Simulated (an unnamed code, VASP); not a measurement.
Two plane-wave programs on AlW3

INCAR

```
SYSTEM = AlW3
PREC = Accurate
ENCUT = 600
EDIFF = 1E-7
ISMEAR = 0
SIGMA = 0.1
LREAL = .FALSE.
LASPH = .TRUE.
NELM = 60
ALGO = Fast
ISIF = 3
LWAVE = .FALSE.
LCHARG = .FALSE.
GGA = PE
IBRION = 2
NSW = 90
EDIFFG = -0.04
```

KPOINTS

```
regular mesh
0
G
  4 4 4
  0 0 0
```

The input POSCAR:

```
AlW3
1.0
    4.1918422800      0.0000000000      0.0000000000
    0.0000000000      4.1918422800      0.0000000000
    0.0000000000      0.0000000000      4.1918422800
Al W
1 3
Direct
    0.0000000000      0.0000000000      0.0000000000
    0.5000000000      0.0000000000      0.0000000000
    0.0000000000      0.5000000000      0.0000000000
    0.0000000000      0.0000000000      0.5000000000
```

Input for the unnamed code:

```yaml
crystal:
  lattice:
    - [4.19184228, 0.0, 0.0]
    - [0.0, 4.19184228, 0.0]
    - [0.0, 0.0, 4.19184228]
  atoms:
    - { symbol: Al, position: [0.0, 0.0, 0.0] }
    - { symbol: W, position: [0.5, 0.0, 0.0] }
    - { symbol: W, position: [0.0, 0.5, 0.0] }
    - { symbol: W, position: [0.0, 0.0, 0.5] }
basis:
  ecutwfc: 420
kpoints:
  mp_grid: { grid: [4, 4, 4] }
hamiltonian:
  xc: pbe
scf:
  occupations: { method: gaussian, width: 0.1 }
  lower_state_search: "off"
output:
  forces: true
  stress: true
  eigenvalues: true
relax:
  adjacent_minimum: "off"
  f_tol: 0.04
  max_steps: 70
  cell: { stress_tol: 0.4 }
```

Alike in both runs: task relaxation of cell and atoms; functional PBE; k mesh 4 × 4 × 4; occupations gaussian, width 0.1 eV; no spin polarisation.

|  | VASP | unnamed code |
| --- | --- | --- |
| version | VASP 6.6.1 | unnamed code |
| potentials or method | VASP PAW PBE potentials, release 64 (Al, W_sv), cutoff 600 eV | scalar-relativistic, plane waves, PAW |
| valence electrons in the cell | 45 | 45 |

```tsv
	VASP	unnamed code	unnamed code less VASP
gap on the k mesh at the Fermi level, each at its own relaxed structure (eV)	none	none	-
relaxed volume (Å³/atom)	24.16	24.11	-0.052
relaxed cell length with the largest relative difference (Å)	4.589	4.586	-0.0033
```

A gap of «none» marks a metal or a gap that the smearing closes.

The k mesh is coarse, so the values compare programs but aren't converged. Spin-orbit coupling is off throughout. Noted on VASP's run: the volume moved by over 15 %.

How long it took:

- unnamed code: 11 s of wall time on 1 thread of an Intel Xeon Platinum 8259CL (Skylake/Cascade Lake), started by `dft run input.yaml --threads 1 --pin off --max-ram 2560MiB --backend cpu --events-out ev --progress --plain --runs-dir out`.

Each time is that of a single run on a host shared with other jobs, which can slow it. The unnamed code's time covers its whole relaxation, of 6 steps. The unnamed code was a development build. These times show the scale of the cost.
